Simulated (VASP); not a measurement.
# BaAlGaH (P1) in VASP: single point with slater exchange, lyp correlation

Aim: the single point of BaAlGaH with slater exchange, lyp correlation.

All numbers are computed with VASP 6.6.1; they aren't measurements. Logs are shortened: lines on timing, memory, paths and dates and some standing lists are left out, and cuts for length are marked.

## Step 1: The cell of the first run

The typed cell holds 4 atoms: a = 4.258 Å, b = 4.316 Å, c = 5.276 Å, α = 91.72°, β = 91.73°, γ = 61.16°.

## Step 2: Single point, slater exchange, lyp correlation

POSCAR

```
BaAlGaH
1.0
    2.1517250000      3.6731810000     -0.0653200000
   -2.2103010000      3.7069990000     -0.0656840000
    0.0004370000     -0.0908010000      5.2749440000
Ba Al Ga H
1 1 1 1
Direct
    0.9989480000      0.9502390000      0.0056120000
    0.6708360000      0.6821130000      0.5635650000
    0.3293780000      0.3620430000      0.4779560000
    0.6448310000      0.6927610000      0.8781790000
```

INCAR.step1

```
SYSTEM = BaAlGaH
  PREC = Accurate
  ENCUT = 400
  EDIFF = 1E-6
  ISMEAR = -1
  SIGMA = 0.0124
  LREAL = .FALSE.
  LASPH = .TRUE.
  NELM = 120
  ALGO = Normal
  ISIF = 2
  LWAVE = .FALSE.
  LCHARG = .TRUE.
  GGA = LIBXC
  LIBXC1 = LDA_X
  LIBXC2 = GGA_C_LYP
  NBANDS = 22
  GGA_COMPAT = .FALSE.
  NEDOS = 2001
  LORBIT = 11
```

KPOINTS.step1

```
regular mesh
0
G
  5 5 4
  0 0 0
```

INCAR.step2

```
SYSTEM = BaAlGaH
  PREC = Accurate
  ENCUT = 400
  EDIFF = 1E-6
  ISMEAR = -5
  SIGMA = 0.0124
  LREAL = .FALSE.
  LASPH = .TRUE.
  NELM = 120
  ALGO = Normal
  ISIF = 2
  LWAVE = .FALSE.
  LCHARG = .FALSE.
  GGA = LIBXC
  LIBXC1 = LDA_X
  LIBXC2 = GGA_C_LYP
  LORBIT = 10
  NEDOS = 2001
  ICHARG = 11
  GGA_COMPAT = .FALSE.
```

KPOINTS.step2

```
regular mesh
0
G
  8 8 6
  0 0 0
```

Potentials or basis: VASP PAW PBE potentials, release 64 (Ba_sv, Al, Ga_d, H).

The run is started by

```console
$ cat potpaw_PBE.64/Ba_sv/POTCAR potpaw_PBE.64/Al/POTCAR potpaw_PBE.64/Ga_d/POTCAR potpaw_PBE.64/H/POTCAR > POTCAR
$ cp INCAR.step1 INCAR
$ cp KPOINTS.step1 KPOINTS
$ mpirun -np 1 vasp_std > vasp.out
$ cp INCAR.step2 INCAR
$ cp KPOINTS.step2 KPOINTS
$ mpirun -np 1 vasp_std > vasp.out
```

OUTCAR:

```text
SYSTEM = BaAlGaH
   PREC = Accurate
   ENCUT = 400
   EDIFF = 1E-6
   ISMEAR = -5
   LREAL = .FALSE.
   LASPH = .TRUE.
   NELM = 120
   ISIF = 2
   GGA = LIBXC
   LORBIT = 10
   ICHARG = 11

 ion  position               nearest neighbor table
   1  0.999  0.950  0.006-   4 2.34   4 2.52   2 3.15   3 3.37   2 3.47   3 3.54   3 3.57   3 3.64
                             2 3.65   3 3.74   2 3.74   2 3.83   2 4.00
   2  0.671  0.682  0.564-   4 1.66   3 2.47   3 2.51   3 2.62   1 3.15   1 3.47   1 3.65   1 3.74
                             1 3.83   1 4.00
   3  0.329  0.362  0.478-   2 2.47   2 2.51   2 2.62   1 3.37   1 3.54   1 3.57   1 3.64   1 3.74

   4  0.645  0.693  0.878-   2 1.66   1 2.34   1 2.52

  LATTYP: Found a triclinic cell.
 ALAT       =     4.3164321476
 B/A-ratio  =     1.0105932299
 C/A-ratio  =     1.2222421870
 COS(alpha) =     0.0002996928
 COS(beta)  =     0.0300384330
 COS(gamma) =     0.5187105469

  Lattice vectors:

 A1 = (   2.2103010000,  -3.7069990000,   0.0656840000)
 A2 = (   4.3620260000,  -0.0338180000,   0.0003640000)
 A3 = (   0.0004370000,  -0.0908010000,   5.2749440000)

Analysis of symmetry for initial positions (statically):
=====================================================================
 Subroutine PRICEL returns:
 Original cell was already a primitive cell.

 Routine SETGRP: Setting up the symmetry group for a
 triclinic supercell.

 Subroutine GETGRP returns: Found  1 space group operations
 (whereof  1 operations were pure point group operations)
 out of a pool of  2 trial point group operations.

The static configuration has the point symmetry C_1 .

Analysis of symmetry for dynamics (positions and initial velocities):
=====================================================================
 Subroutine PRICEL returns:
 Original cell was already a primitive cell.

 Routine SETGRP: Setting up the symmetry group for a
 triclinic supercell.

 Subroutine GETGRP returns: Found  1 space group operations
 (whereof  1 operations were pure point group operations)
 out of a pool of  2 trial point group operations.

The dynamic configuration has the point symmetry C_1 .

 Subroutine INISYM returns: Found  1 space group operations
 (whereof  1 operations are pure point group operations),
 and found     1 'primitive' translations

----------------------------------------------------------------------------------------

                                     Primitive cell

  volume of cell :      84.8757

  direct lattice vectors                    reciprocal lattice vectors
     2.151725000  3.673181000 -0.065320000     0.230316061  0.137367688  0.002345518
    -2.210301000  3.706999000 -0.065684000    -0.228214695  0.133727922  0.002320851
     0.000437000 -0.090801000  5.274944000     0.000010273  0.003366224  0.189633416

  length of vectors
     4.257516393  4.316432148  5.275725468     0.268180669  0.264519358  0.189663292

  position of ions in fractional coordinates (direct lattice)
     0.998948000  0.950239000  0.005612000
     0.670836000  0.682113000  0.563565000
     0.329378000  0.362043000  0.477956000
     0.644831000  0.692761000  0.878179000

  ion indices of the primitive-cell ions
   primitive index   ion index
                 1           1
                 2           2
                 3           3
                 4           4

----------------------------------------------------------------------------------------

 KPOINTS: regular mesh

Automatic generation of k-mesh.
 Grid dimensions read from file:
 generate k-points for:    8    8    6

 Generating k-lattice:

  Cartesian coordinates                     Fractional coordinates (reciprocal lattice)
     0.028789508  0.017170961  0.000293190     0.125000000 -0.000000000  0.000000000
    -0.028526837  0.016715990  0.000290106    -0.000000000  0.125000000  0.000000000
     0.000001712  0.000561037  0.031605569    -0.000000000 -0.000000000  0.166666667

  Length of vectors
     0.033522584  0.033064920  0.031610549

  Shift w.r.t. Gamma in fractional coordinates (k-lattice)
     0.000000000  0.000000000  0.000000000

 TETIRR: Found   1152 inequivalent tetrahedra from     2304

 Subroutine IBZKPT returns following result:
 ===========================================

 Found    196 irreducible k-points:

 Following reciprocal coordinates:
            Coordinates               Weight
  0.000000  0.000000  0.000000      1.000000
  0.125000 -0.000000 -0.000000      2.000000
  0.250000 -0.000000 -0.000000      2.000000
  0.375000 -0.000000 -0.000000      2.000000
  0.500000 -0.000000 -0.000000      1.000000
  0.000000  0.125000 -0.000000      2.000000
[... 16 lines left out ...]
  0.125000  0.375000 -0.000000      2.000000
  0.250000  0.375000 -0.000000      2.000000
 [... further k-points ...]
   k-points           NKPTS =    196   k-points in BZ     NKDIM =    196   number of bands    NBANDS=     17
   number of dos      NEDOS =   2001   number of ions     NIONS =      4
   total plane-waves  NPLWV =  28224
   dimension x,y,z NGX =    28 NGY =   28 NGZ =   36
   dimension x,y,z NGXF=    56 NGYF=   56 NGZF=   72
   ions per type =               1   1   1   1
   NGX,Y,Z   is equivalent  to a cutoff of  10.93, 10.78, 11.34 a.u.
   NGXF,Y,Z  is equivalent  to a cutoff of  21.87, 21.57, 22.69 a.u.
 SYSTEM =  BaAlGaH
   PREC   = accura    normal or accurate (medium, high low for compatibility)
   ISTART =      0    job   : 0-new  1-cont  2-samecut
   ICHARG =     11    charge: 1-file 2-atom 10-const
   ISPIN  =      1    spin polarized calculation?
   LNONCOLLINEAR =      F non collinear calculations
   LSORBIT =      F    spin-orbit coupling
   LASPH  =      T    aspherical Exc in radial PAW
   ENCUT  =  400.0 eV  29.40 Ry    5.42 a.u.   6.94  7.04  8.60*2*pi/ulx,y,z
   NELM   =    120;   NELMIN=  2; NELMDL=  0     # of ELM steps
   EDIFF  = 0.1E-05   stopping-criterion for ELM
   LREAL  =      F    real-space projection
   EDIFFG = 0.1E-04   stopping-criterion for IOM
   NSW    =      0    number of steps for IOM
   IBRION =     -1    ionic relax: 0-MD 1-quasi-New 2-CG
   NFREE  =      0    steps in history (QN), initial steepest desc. (CG)
   ISIF   =      2    stress and relaxation
   ISYM   =      2    0-nonsym 1-usesym 2-fastsym
   POTIM  = 0.5000    time-step for ionic-motion
   TEBEG  =    0.0;   TEEND  =   0.0 temperature during run
   PSTRESS=    0.0 pullay stress
   NELECT =      27.0000    total number of electrons
   NUPDOWN=      -1.0000    fix difference up-down
   EMIN   =  10.00;   EMAX   =-10.00  energy-range for DOS
   EFERMI =   0.00;   METHOD = LEGACY
   ISMEAR =    -5;   SIGMA  =   0.01  broadening in eV -4-tet -1-fermi 0-gaus
   EFERMI_NEDOS =   21; number of points for ismear=-14 and -15
   IALGO  =     38    algorithm
   IMIX   =      4    mixing-type and parameters
     AMIX     =   0.40;   BMIX     =  1.00
     AMIX_MAG =   1.60;   BMIX_MAG =  1.00
  volume/ion in A,a.u.               =      21.22       143.19
  Fermi-wavevector in a.u.,A,eV,Ry     =   1.117553  2.111869 16.992659  1.248925
  Thomas-Fermi vector in A             =   2.254177
   LORBIT       =     10    0 simple, 1 ext, 2 COOP (PROOUT), +10 PAW based schemes
   GGA     = LIBXC    functional components
   LHFCALC =     F    Hartree Fock is set to
   AEXX    =    0.0000 exact exchange contribution
   IVDW    =     0    specifies the selected vdW correction
   LEPSILON=     F    determine dielectric tensor
   LRPA    =     F    only Hartree local field effects (RPA)
 non-spin polarized calculation
 Fermi weights with tetrahedron method with Bloechl corrections
  energy-cutoff  :      400.00
  volume of cell :       84.88
 maximum number of plane-waves:      1558

 number of electron      26.9999992 magnetization

 Free energy of the ion-electron system (eV)
  ---------------------------------------------------
  ext. energy  EPLUGINS =         0.00000000
  ---------------------------------------------------
  free energy    TOTEN  =       -14.83393171 eV

  energy without entropy =      -14.83393171  energy(sigma->0) =      -14.83393171

 E-fermi :   3.6700     XC(G=0):  -9.2374

 val. band max:        3.8573591130   @ k =   0.0000   0.0000   0.5000
 cond. band min:       3.6379372294   @ k =   0.2500   0.2500   0.1667
 fundamental gap:     -0.2194218836
 Fermi energy:         3.6700420881

 k-point     1 :       0.0000    0.0000    0.0000
  band No.  band energies     occupation
      1     -23.5401      2.00000
      2     -10.3523      2.00000
      3     -10.3358      2.00000
      4     -10.2980      2.00000
      5     -10.2783      2.00000
      6     -10.2736      2.00000
[... 9 lines left out ...]
     16       7.0407      0.00000
     17       7.5559      0.00000

 k-point     2 :       0.1250   -0.0000   -0.0000
  band No.  band energies     occupation
      1     -23.5318      2.00000
      2     -10.3507      2.00000
      3     -10.3362      2.00000
      4     -10.2973      2.00000
      5     -10.2794      2.00000
      6     -10.2758      2.00000
[... 9 lines left out ...]
     16       6.8750      0.00000
     17       7.4267      0.00000

 k-point     3 :       0.2500   -0.0000   -0.0000
  band No.  band energies     occupation
      1     -23.5117      2.00000
      2     -10.3488      2.00000
      3     -10.3354      2.00000
      4     -10.2980      2.00000
      5     -10.2849      2.00000
      6     -10.2754      2.00000
[... 392 lines left out ...]
 k-point    23 :       0.1250    0.3750   -0.0000
  band No.  band energies     occupation
      1     -23.5011      2.00000
      2     -10.3571      2.00000
      3     -10.3251      2.00000
      4     -10.2988      2.00000
      5     -10.2879      2.00000
      6     -10.2765      2.00000
[... 9 lines left out ...]
     16       6.1181      0.00000
     17       7.2206      0.00000

 k-point    24 :       0.2500    0.3750   -0.0000
  band No.  band energies     occupation
      1     -23.4970      2.00000
      2     -10.3565      2.00000
      3     -10.3233      2.00000
      4     -10.2993      2.00000
      5     -10.2834      2.00000
      6     -10.2764      2.00000
[... 9 lines left out ...]
     16       6.0036      0.00000
     17       7.0363      0.00000

 [... further k-points ...]
[... 5 lines left out ...]
  --------------------------------------------------------------------------------------
  -------------------------------------------------------------------------------------
  Total       -0.8677417      1.8223066     -0.0171308      0.8677929      1.3972175     -0.4069337
  in kB      -16.3801343     34.3992065     -0.3233745     16.3811000     26.3749094     -7.6815809
  external PRESSURE =       5.8985659 kB  Pullay stress =       0.0000000 kB

 VOLUME and BASIS-vectors are now :
 -----------------------------------------------------------------------------
  energy-cutoff  :      400.00
  volume of cell :       84.88
      direct lattice vectors                 reciprocal lattice vectors
     2.151725000  3.673181000 -0.065320000     0.230316061  0.137367688  0.002345518
    -2.210301000  3.706999000 -0.065684000    -0.228214695  0.133727922  0.002320851
     0.000437000 -0.090801000  5.274944000     0.000010273  0.003366224  0.189633416

 POSITION                                       TOTAL-FORCE (eV/Angst)
 -----------------------------------------------------------------------------------
      0.04915      7.19134     -0.09806        -0.318340      1.056490      0.824069
     -0.06397      4.94152      2.88415        -0.174051     -0.042633     -0.990345
     -0.09128      2.50856      2.47590         0.375109     -0.549456     -0.164296
     -0.14333      4.85691      4.54472         0.117282     -0.464401      0.330572
 -----------------------------------------------------------------------------------
    total drift:                               -0.004000     -0.009625     -0.149919

  FREE ENERGIE OF THE ION-ELECTRON SYSTEM (eV)
  ---------------------------------------------------
  free  energy   TOTEN  =       -14.8339317129 eV

  energy  without entropy=      -14.8339317129  energy(sigma->0) =      -14.83393171

 total charge

# of ion       s       p       d       tot
------------------------------------------
    1        2.011   5.541   0.408   7.960
    2        0.430   0.393   0.000   0.823
    3        0.962   0.821   9.919  11.702
    4        0.540   0.009   0.000   0.549
--------------------------------------------------
tot          3.944   6.764  10.327  21.035
```

It took 4.5 min on 1 thread of Intel Xeon 8259CL, shared host; peak memory 0.36 GiB.

Results:

```
Valence electrons inside the program's atomic spheres : Ba 7.96; Al 0.82; Ga 11.70; H 0.55
```

Caveat: the PAW data sets were made with another functional, which shifts forces and pressure a little; spin-orbit coupling is left out, which moves the levels of the heavy elements.
